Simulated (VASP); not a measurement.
# CuF3 (Pm-3m) in VASP: single point with PBE

Aim: the single point of CuF3 with PBE.

All numbers are computed with VASP 6.6.1; they aren't measurements. Logs are shortened: lines on timing, memory, paths and dates and some standing lists are left out, and cuts for length are marked.

## 1. The cell of the first run

The structure is cubic, space group Pm-3m (No. 221). The conventional cell has a = 3.665 Å, b = 3.665 Å, c = 3.665 Å, α = 90.00°, β = 90.00°, γ = 90.00°. Cu (site symmetry m-3m) has 6 F at 1.83 Å within 2.4 Å. F (site symmetry 4/mmm) has 2 Cu at 1.83 Å within 2.4 Å.

## 2. Single point, PBE, collinear spin

Input file POSCAR:

```
CuF3
1.0
    3.6646860800      0.0000000000      0.0000000000
    0.0000000000      3.6646860800      0.0000000000
    0.0000000000      0.0000000000      3.6646860800
Cu F
1 3
Direct
    0.0000000000      0.0000000000      0.0000000000
    0.5000000000      0.0000000000      0.0000000000
    0.0000000000      0.5000000000      0.0000000000
    0.0000000000      0.0000000000      0.5000000000
```

Input file INCAR.step1:

```
ALGO     = Normal         # electronic algorithm
EDIFF    = 1E-6           # SCF threshold, eV
ENCUT    = 520            # plane-wave cutoff, eV
GGA      = PE             # functional
GGA_COMPAT= F            
ISIF     = 2              # what is computed and relaxed
ISMEAR   = -1             # smearing method
ISPIN    = 2              # spin polarisation
LASPH    = T              # aspherical terms in the spheres
LCHARG   = T              # write CHGCAR
LMAXMIX  = 4              # l up to which the mixer works
LORBIT   = 11             # projections on sites
LREAL    = F              # projectors in reciprocal space
LWAVE    = F              # write WAVECAR
MAGMOM   = 2 0 0 0        # initial moments
NBANDS   = 28             # bands
NEDOS    = 2001           # points of the DOS
NELM     = 200            # most SCF steps
PREC     = Accurate       # precision mode
SIGMA    = 0.0972         # smearing width, eV
```

Input file KPOINTS.step1:

```
k-points
0
Gamma
  7 7 7
```

Input file INCAR.step2:

```
ALGO     = Normal         # electronic algorithm
EDIFF    = 1E-6           # SCF threshold, eV
ENCUT    = 520            # plane-wave cutoff, eV
GGA      = PE             # functional
GGA_COMPAT= F            
ICHARG   = 11             # starting density
ISIF     = 2              # what is computed and relaxed
ISMEAR   = -5             # smearing method
ISPIN    = 2              # spin polarisation
LASPH    = T              # aspherical terms in the spheres
LCHARG   = F              # write CHGCAR
LMAXMIX  = 4              # l up to which the mixer works
LORBIT   = 11             # projections on sites
LREAL    = F              # projectors in reciprocal space
LWAVE    = F              # write WAVECAR
MAGMOM   = 2 0 0 0        # initial moments
NEDOS    = 1001           # points of the DOS
NELM     = 200            # most SCF steps
PREC     = Accurate       # precision mode
SIGMA    = 0.0972         # smearing width, eV
```

Input file KPOINTS.step2:

```
k-points
0
Gamma
  11 11 11
```

Potentials or basis: VASP PAW PBE potentials, release 64 (Cu, F).

Command:

```
$ cat potpaw_PBE.64/Cu/POTCAR potpaw_PBE.64/F/POTCAR > POTCAR
$ cp INCAR.step1 INCAR
$ cp KPOINTS.step1 KPOINTS
$ mpirun -np 1 vasp_std > vasp.out
$ cp INCAR.step2 INCAR
$ cp KPOINTS.step2 KPOINTS
$ mpirun -np 1 vasp_std > vasp.out
```

OUTCAR:

```text
EDIFF = 1E-6
   ENCUT = 520
   GGA = PE
   ICHARG = 11
   ISIF = 2
   ISMEAR = -5
   ISPIN = 2
   LASPH = T
   LORBIT = 11
   LREAL = F
   NELM = 200
   PREC = Accurate

 ion  position               nearest neighbor table
   1  0.000  0.000  0.000-   2 1.83   3 1.83   4 1.83   4 1.83   3 1.83   2 1.83
   2  0.500  0.000  0.000-   1 1.83   1 1.83
   3  0.000  0.500  0.000-   1 1.83   1 1.83
   4  0.000  0.000  0.500-   1 1.83   1 1.83

  LATTYP: Found a simple cubic cell.
 ALAT       =     3.6646860800

  Lattice vectors:

 A1 = (   3.6646860800,   0.0000000000,   0.0000000000)
 A2 = (   0.0000000000,   3.6646860800,   0.0000000000)
 A3 = (   0.0000000000,   0.0000000000,   3.6646860800)

Analysis of symmetry for initial positions (statically):
=====================================================================
 Subroutine PRICEL returns:
 Original cell was already a primitive cell.

 Routine SETGRP: Setting up the symmetry group for a
 simple cubic supercell.

 Subroutine GETGRP returns: Found 48 space group operations
 (whereof 48 operations were pure point group operations)
 out of a pool of 48 trial point group operations.

The static configuration has the point symmetry O_h .

Analysis of symmetry for dynamics (positions and initial velocities):
=====================================================================
 Subroutine PRICEL returns:
 Original cell was already a primitive cell.

 Routine SETGRP: Setting up the symmetry group for a
 simple cubic supercell.

 Subroutine GETGRP returns: Found 48 space group operations
 (whereof 48 operations were pure point group operations)
 out of a pool of 48 trial point group operations.

The dynamic configuration has the point symmetry O_h .

Analysis of structural, dynamic, and magnetic symmetry:
=====================================================================
 Subroutine PRICEL returns:
 Original cell was already a primitive cell.

 Routine SETGRP: Setting up the symmetry group for a
 simple cubic supercell.

 Subroutine GETGRP returns: Found 48 space group operations
 (whereof 48 operations were pure point group operations)
 out of a pool of 48 trial point group operations.

The overall configuration has the point symmetry O_h .

 Subroutine INISYM returns: Found 48 space group operations
 (whereof 48 operations are pure point group operations),
 and found     1 'primitive' translations

----------------------------------------------------------------------------------------

                                     Primitive cell

  volume of cell :      49.2165

  direct lattice vectors                    reciprocal lattice vectors
     3.664686080  0.000000000  0.000000000     0.272874669  0.000000000  0.000000000
     0.000000000  3.664686080  0.000000000     0.000000000  0.272874669  0.000000000
     0.000000000  0.000000000  3.664686080     0.000000000  0.000000000  0.272874669

  length of vectors
     3.664686080  3.664686080  3.664686080     0.272874669  0.272874669  0.272874669

  position of ions in fractional coordinates (direct lattice)
     0.000000000  0.000000000  0.000000000
     0.500000000  0.000000000  0.000000000
     0.000000000  0.500000000  0.000000000
     0.000000000  0.000000000  0.500000000

  ion indices of the primitive-cell ions
   primitive index   ion index
                 1           1
                 2           2
                 3           3
                 4           4

----------------------------------------------------------------------------------------

 KPOINTS: k-points

Automatic generation of k-mesh.
 Grid dimensions read from file:
 generate k-points for:   11   11   11

 Generating k-lattice:

  Cartesian coordinates                     Fractional coordinates (reciprocal lattice)
     0.024806788  0.000000000  0.000000000     0.090909091  0.000000000  0.000000000
     0.000000000  0.024806788  0.000000000     0.000000000  0.090909091  0.000000000
     0.000000000  0.000000000  0.024806788     0.000000000  0.000000000  0.090909091

  Length of vectors
     0.024806788  0.024806788  0.024806788

  Shift w.r.t. Gamma in fractional coordinates (k-lattice)
     0.000000000  0.000000000  0.000000000

 TETIRR: Found    651 inequivalent tetrahedra from     7986

 Subroutine IBZKPT returns following result:
 ===========================================

 Found     56 irreducible k-points:

 Following reciprocal coordinates:
            Coordinates               Weight
  0.000000  0.000000  0.000000      1.000000
  0.090909  0.000000  0.000000      6.000000
  0.181818  0.000000  0.000000      6.000000
  0.272727  0.000000  0.000000      6.000000
  0.363636  0.000000  0.000000      6.000000
  0.454545  0.000000  0.000000      6.000000
[... 16 lines left out ...]
  0.181818  0.090909  0.090909     24.000000
  0.272727  0.090909  0.090909     24.000000
 [... further k-points ...]
   k-points           NKPTS =     56   k-points in BZ     NKDIM =     56   number of bands    NBANDS=     21
   number of dos      NEDOS =   1001   number of ions     NIONS =      4
   total plane-waves  NPLWV =  21952
   dimension x,y,z NGX =    28 NGY =   28 NGZ =   28
   dimension x,y,z NGXF=    56 NGYF=   56 NGZF=   56
   ions per type =               1   3
   NGX,Y,Z   is equivalent  to a cutoff of  12.70, 12.70, 12.70 a.u.
   NGXF,Y,Z  is equivalent  to a cutoff of  25.40, 25.40, 25.40 a.u.
 SYSTEM =  unknown system
   PREC   = accura    normal or accurate (medium, high low for compatibility)
   ISTART =      0    job   : 0-new  1-cont  2-samecut
   ICHARG =     11    charge: 1-file 2-atom 10-const
   ISPIN  =      2    spin polarized calculation?
   LNONCOLLINEAR =      F non collinear calculations
   LSORBIT =      F    spin-orbit coupling
   LASPH  =      T    aspherical Exc in radial PAW
   ENCUT  =  520.0 eV  38.22 Ry    6.18 a.u.   6.81  6.81  6.81*2*pi/ulx,y,z
   NELM   =    200;   NELMIN=  2; NELMDL=  0     # of ELM steps
   EDIFF  = 0.1E-05   stopping-criterion for ELM
   LREAL  =      F    real-space projection
[... 7 lines left out ...]
   TEBEG  =    0.0;   TEEND  =   0.0 temperature during run
   PSTRESS=    0.0 pullay stress
   NELECT =      32.0000    total number of electrons
   NUPDOWN=      -1.0000    fix difference up-down
   EMIN   =  10.00;   EMAX   =-10.00  energy-range for DOS
   EFERMI =   0.00;   METHOD = LEGACY
   ISMEAR =    -5;   SIGMA  =   0.10  broadening in eV -4-tet -1-fermi 0-gaus
   EFERMI_NEDOS =   21; number of points for ismear=-14 and -15
   IALGO  =     38    algorithm
   IMIX   =      4    mixing-type and parameters
     AMIX     =   0.40;   BMIX     =  1.00
     AMIX_MAG =   1.60;   BMIX_MAG =  1.00
  volume/ion in A,a.u.               =      12.30        83.03
  Fermi-wavevector in a.u.,A,eV,Ry     =   1.418256  2.680116 27.367450  2.011451
  Thomas-Fermi vector in A             =   2.539401
   LORBIT       =     11    0 simple, 1 ext, 2 COOP (PROOUT), +10 PAW based schemes
   GGA     = PE    functional components
   LHFCALC =     F    Hartree Fock is set to
   AEXX    =    0.0000 exact exchange contribution
   IVDW    =     0    specifies the selected vdW correction
   LEPSILON=     F    determine dielectric tensor
   LRPA    =     F    only Hartree local field effects (RPA)
 spin polarized calculation
 Fermi weights with tetrahedron method with Bloechl corrections
  energy-cutoff  :      520.00
  volume of cell :       49.22
 maximum number of plane-waves:      1357
 NGX is ok and might be reduce to    28

 number of electron      31.9999998 magnetization      -0.0000678

 Free energy of the ion-electron system (eV)
  ---------------------------------------------------
  ext. energy  EPLUGINS =         0.00000000
  ---------------------------------------------------
  free energy    TOTEN  =       -14.17350859 eV

  energy without entropy =      -14.17350859  energy(sigma->0) =      -14.17350859

 E-fermi :  -1.3137     XC(G=0):  -9.3096

 val. band max:       -1.3272964302   @ k =   0.2727   0.1818   0.0000
 cond. band min:      -1.3145937003   @ k =   0.2727   0.1818   0.0909
 fundamental gap:      0.0127027299
 Fermi energy:        -1.3136795449

 spin component 1

 k-point     1 :       0.0000    0.0000    0.0000
  band No.  band energies     occupation
      1     -23.7258      1.00000
      2     -22.5792      1.00000
      3     -22.5792      1.00000
      4      -6.2387      1.00000
      5      -6.2387      1.00000
      6      -6.2387      1.00000
[... 13 lines left out ...]
     20      15.9222      0.00000
     21      15.9231      0.00000
[... 529 lines left out ...]
 k-point    24 :       0.2727    0.0909    0.0909
  band No.  band energies     occupation
      1     -23.4929      1.00000
      2     -22.6700      1.00000
      3     -22.5864      1.00000
      4      -7.3183      1.00000
      5      -6.2970      1.00000
      6      -6.2887      1.00000
[... 13 lines left out ...]
     20      13.8722      0.00000
     21      15.7136      0.00000

 [... further k-points ...]

 spin component 2

 k-point     1 :       0.0000    0.0000    0.0000
  band No.  band energies     occupation
      1     -23.7258      1.00000
      2     -22.5792      1.00000
      3     -22.5792      1.00000
      4      -6.2387      1.00000
      5      -6.2387      1.00000
      6      -6.2387      1.00000
[... 13 lines left out ...]
     20      15.9222      0.00000
     21      15.9228      0.00000
[... 529 lines left out ...]
 k-point    24 :       0.2727    0.0909    0.0909
  band No.  band energies     occupation
      1     -23.4929      1.00000
      2     -22.6700      1.00000
      3     -22.5864      1.00000
      4      -7.3183      1.00000
      5      -6.2970      1.00000
      6      -6.2887      1.00000
[... 13 lines left out ...]
     20      13.8723      0.00000
     21      15.7136      0.00000

 [... further k-points ...]

------------------------ aborting loop because EDIFF is reached ----------------------------------------

  FORCE on cell =-STRESS in cart. coord.  units (eV):
  Direction    XX          YY          ZZ          XY          YZ          ZX
  --------------------------------------------------------------------------------------
  -------------------------------------------------------------------------------------
  Total        3.7441220      3.7441220      3.7441220      0.0000000      0.0000000     -0.0000000
  in kB      121.8849928    121.8849928    121.8849928      0.0000000      0.0000000     -0.0000000
  external PRESSURE =     121.8849928 kB  Pullay stress =       0.0000000 kB

 VOLUME and BASIS-vectors are now :
 -----------------------------------------------------------------------------
  energy-cutoff  :      520.00
  volume of cell :       49.22
      direct lattice vectors                 reciprocal lattice vectors
     3.664686080  0.000000000  0.000000000     0.272874669  0.000000000  0.000000000
     0.000000000  3.664686080  0.000000000     0.000000000  0.272874669  0.000000000
     0.000000000  0.000000000  3.664686080     0.000000000  0.000000000  0.272874669

 POSITION                                       TOTAL-FORCE (eV/Angst)
 -----------------------------------------------------------------------------------
      0.00000      0.00000      0.00000         0.000000      0.000000      0.000000
      1.83234      0.00000      0.00000         0.000000      0.000000      0.000000
      0.00000      1.83234      0.00000         0.000000      0.000000      0.000000
      0.00000      0.00000      1.83234         0.000000      0.000000      0.000000
 -----------------------------------------------------------------------------------
    total drift:                               -0.000000      0.000000     -0.000000

  FREE ENERGIE OF THE ION-ELECTRON SYSTEM (eV)
  ---------------------------------------------------
  free  energy   TOTEN  =       -14.1735085855 eV

  energy  without entropy=      -14.1735085855  energy(sigma->0) =      -14.17350859

 total charge

# of ion       s       p       d       tot
------------------------------------------
    1        0.376   0.554   8.934   9.864
    2        1.743   4.338   0.000   6.081
    3        1.743   4.338   0.000   6.081
    4        1.743   4.338   0.000   6.081
--------------------------------------------------
tot          5.606  13.567   8.934  28.107

 magnetization (x)

# of ion       s       p       d       tot
------------------------------------------
    1       -0.000  -0.000  -0.000  -0.000
    2       -0.000  -0.000   0.000  -0.000
    3       -0.000  -0.000   0.000  -0.000
    4       -0.000  -0.000   0.000  -0.000
--------------------------------------------------
tot         -0.000  -0.000  -0.000  -0.000
```

It took 1.9 min on 1 thread of Intel Xeon 8481C, shared host; peak memory 0.22 GiB.

Results:

```
Net moment                                            : 0.00 μB per cell
Valence electrons inside the program's atomic spheres : Cu 9.86; F 6.08
```
